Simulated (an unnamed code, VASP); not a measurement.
## MoS2: VASP beside the unnamed code

File INCAR:

```
SYSTEM = MoS2
PREC = Accurate
ENCUT = 520
EDIFF = 1E-6
ISMEAR = 0
SIGMA = 0.02
LREAL = .FALSE.
LASPH = .TRUE.
NELM = 100
ALGO = Normal
ISIF = 2
LWAVE = .FALSE.
LCHARG = .TRUE.
GGA = PE
IVDW = 12
LELF = .TRUE.
LVHAR = .TRUE.
NBANDS = 20
```

File KPOINTS:

```
Automatic mesh
0
G
  12 12 4
  0 0 0
```

The input POSCAR:

```
MoS2
1.0
    3.1495267522      0.0000000000      0.0000000000
   -1.5747633761      2.7275701773      0.0000000000
    0.0000000000      0.0000000000      6.6474811296
Mo S
1 2
Direct
    0.0000000000      0.0000000000      0.0000000000
    0.3333333333      0.6666666667      0.2356926075
    0.3333333333      0.6666666667      0.7643073925
```

Input for the unnamed code:

```yaml
crystal:
  lattice:
    - [3.149723997, 0.0, 0.0]
    - [-1.5748619985, 2.7277409963, 0.0]
    - [0.0, 0.0, 6.6475426602]
  atoms:
    - { symbol: Mo, position: [0.0, 0.0, 0.0] }
    - { symbol: S, position: [0.3333333333, 0.6666666667, 0.2356692374] }
    - { symbol: S, position: [0.3333333333, 0.6666666667, 0.7643307626] }
basis:
  ecutwfc: 420
kpoints:
  mp_grid: { grid: [12, 12, 4] }
  band_path: { path: [VBM, CBM], npoints: 2 }
hamiltonian:
  xc: pbe
  dispersion: d3bj
scf:
  occupations: { method: gaussian, width: 0.02 }
output:
  forces: false
  stress: false
  eigenvalues: true
checkpoint:
  read: start.run
  write: ck
  compress: false
  write_wavefunctions: false
  write_every: 100000
```

Alike in both runs: task single point; functional PBE; dispersion D3(BJ); k mesh 12 × 12 × 4; occupations gaussian, width 0.02 eV; no spin polarisation.

|  | VASP | unnamed code |
| --- | --- | --- |
| version | VASP 6.6.1 | unnamed code |
| potentials or method | VASP PAW PBE potentials, release 64 (Mo_sv, S) | scalar-relativistic, plane waves, PAW |
| plane-wave cutoff (eV) | 520 | 420 |
| valence electrons in the cell | 26 | 26 |

```tsv
	VASP	unnamed code	unnamed code less VASP
gap on the k mesh at the Fermi level (eV)	1.22	1.21	-0.011
least direct gap on the mesh (eV)	1.76	1.76	-0.005
```

Run times:

|  | VASP | unnamed code |
| --- | --- | --- |
| wall time | not given | 8.2 s |
| run on | 1 core | 1 thread |
| processor | Intel Xeon 8259CL | Arm Neoverse V2 |
| launch command | `mpirun -np 1 vasp_std > vasp.out` | `dft run input.yaml --threads 1 --pin off --max-ram 2560MiB --backend cpu --events-out ev --progress --plain --runs-dir out` |

Each time is that of a single run on a host shared with other jobs, which can slow it. A time includes anything else that the run computed. The unnamed code was a development build.
